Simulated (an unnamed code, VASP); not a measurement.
# One calculation of Zr, two programs

Contents of INCAR:

```
SYSTEM = Zr
PREC = Accurate
ENCUT = 520
EDIFF = 1E-6
ISMEAR = -1
SIGMA = 0.03
LREAL = .False.
LASPH = .True.
NELM = 100
ALGO = Normal
ISIF = 2
LWAVE = .False.
LCHARG = .False.
NBANDS = 12
```

Contents of KPOINTS:

```
regular mesh
0
Gamma
  16 16 16
  0 0 0
```

Contents of POSCAR:

```
Zr
1.0
   -1.8281000000      1.8100000000      1.8100000000
    1.8100000000     -1.8281000000      1.8100000000
    1.8100000000      1.8100000000     -1.8281000000
Zr
1
Direct
    0.0000000000      0.0000000000      0.0000000000
```

Input for the unnamed code:

```yaml
crystal:
  lattice:
    - [-1.8281, 1.81, 1.81]
    - [1.81, -1.8281, 1.81]
    - [1.81, 1.81, -1.8281]
  atoms:
    - { symbol: Zr, position: [0.0, 0.0, 0.0] }
kpoints:
  mp_grid: { grid: [16, 16, 16] }
  band_path:
    path:
      - [0.0, 0.0, 0.0]
      - [0.0, 0.0, 0.5]
      - [-0.5, 0.5, 0.5]
      - [-0.7524689983, 0.2475310017, 0.2475310017]
      - [0.2475310017, 0.2475310017, 0.2475310017]
      - [0.0, 0.0, 0.0]
      - [-0.5, 0.0, 0.5]
    npoints: 5
scf:
  occupations: { method: fermi_dirac, width: 0.03 }
hamiltonian:
  xc: lda
  pseudopotentials: { kind: all_electron, lapw: { basis_error: 0.0005 } }
output:
  forces: true
  stress: true
  eigenvalues: true
```

Change from the starting cell: equal xy, yz and zx shear strains of -1 %.

Alike in both runs: task single point; functional LDA; k mesh 16 × 16 × 16; occupations fermi-dirac, width 0.03 eV; no spin polarisation.

```csv
,VASP,unnamed code
version,VASP 6.6.1,unnamed code
potentials or method,"VASP PAW LDA potentials, release 64 (Zr_sv), cutoff 520 eV","all-electron LAPW, scalar-relativistic"
```

|  | VASP | unnamed code | unnamed code less VASP |
| --- | --- | --- | --- |
| pressure (GPa) | -9.5 | -9.5 | -0.06 |
| traceless stress, the component that is largest in VASP (GPa) | 0.19 | 0.19 | +0.001 |

LDA's correlation is that of Perdew and Zunger in VASP and of Perdew and Wang (1992) in the unnamed code. The unnamed code ran all-electron here, and VASP with PAW potentials.

Time and hardware:

- unnamed code: 36 s of wall time on 1 thread of an Arm Neoverse V2, started by `dft run input.yaml --threads 1 --pin off --max-ram 3072MiB --backend cpu --events-out ev --progress --plain --runs-dir out`.

Each run was timed once on a host shared with other jobs, which can slow it. A run may also have computed things that aren't shown. The unnamed code was a development build.
